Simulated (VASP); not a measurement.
Set up this calculation in VASP 6.6.1, as the native input.

```yaml
Task: single point
Functional: PBE
Potentials_or_basis: VASP PAW PBE potentials, release 64 (Si, N)
Cutoff: 520 eV
k_mesh: 1 × 1 × 1
Occupations: fermi-dirac, width 0.01 eV
Spin: no spin polarisation
Dipole_correction: no
Further_INCAR_settings: ALGO = Normal; EDIFF = 1e-06; NBANDS = 81
```

The structure of Si11N16 (a cell with a defect) lies in POSCAR:

```
Si11N16
1.0
    7.6639217100      0.0000000000      0.0000000000
   -3.8319608600      6.6371509000      0.0000000000
    0.0000000000      0.0000000000      5.8525451500
Si N
11 16
Direct
    0.2230989792      0.8232652526      0.3775834836
    0.4082865725      0.2234614611      0.1256219664
    0.8208291789      0.5970231500      0.1255609099
    0.1759649557      0.4008924871      0.3740891883
    0.5897683329      0.7667020646      0.3765449297
    0.7698528219      0.1723414286      0.1255693190
    0.2231182148      0.8231869971      0.8735410319
    0.8191249074      0.5946484067      0.6255743295
    0.1759792875      0.4010273895      0.8772195202
    0.5897787334      0.7666613372      0.8745919816
    0.7680838976      0.1716396809      0.6255763068
    0.3281403250      0.6622677813      0.3740025951
    0.6691014517      0.3327588840      0.1255330818
    0.9606957419      0.6744452570      0.3739819512
    0.2931660340      0.9632479910      0.1255530038
    0.6636407316      0.7003299114      0.1256108476
    0.3419557351      0.3140015761      0.3599415514
    0.0271013406      0.3328999706      0.1256437664
    0.7011770216      0.0300112678      0.3739788476
    0.3281715995      0.6623266230      0.8771849846
    0.6793848872      0.3365739962      0.6254143631
    0.9606908625      0.6743603831      0.8771374284
    0.3073576584      0.9419210044      0.6255736975
    0.6685489541      0.7070184480      0.6255528707
    0.3421614982      0.3144278032      0.8915940097
    0.0362765841      0.3154115489      0.6256785282
    0.7011771136      0.0299850364      0.8771674652
```

The input as run:

INCAR

```
SYSTEM = Si11N16
PREC = Accurate ; ENCUT = 520
EDIFF = 1E-6 ; ISMEAR = -1
SIGMA = 0.01 ; LREAL = .FALSE.
LASPH = .TRUE. ; NELM = 120
ALGO = Normal ; ISIF = 2
LWAVE = .FALSE. ; LCHARG = .FALSE.
GGA = PE ; NBANDS = 81
GGA_COMPAT = .FALSE.
```

KPOINTS

```
Automatic mesh
0
G
  1 1 1
  0 0 0
```

Potentials or basis: VASP PAW PBE potentials, release 64 (Si, N).

Launch:

```sh
$ cat potpaw_PBE.64/Si/POTCAR potpaw_PBE.64/N/POTCAR > POTCAR
$ mpirun -np 1 vasp_gam > vasp.out
```

It gave:

The pressure is 2.2 GPa and the largest force is 0.023 eV/Å.

Caveat: the k points lie up to 1.07 Å⁻¹ apart, too coarse for converged energies, forces and pressures.

Wall time 120 s on 1 thread of Intel Xeon 8481C, with other jobs on the host, peak memory 0.39 GiB.
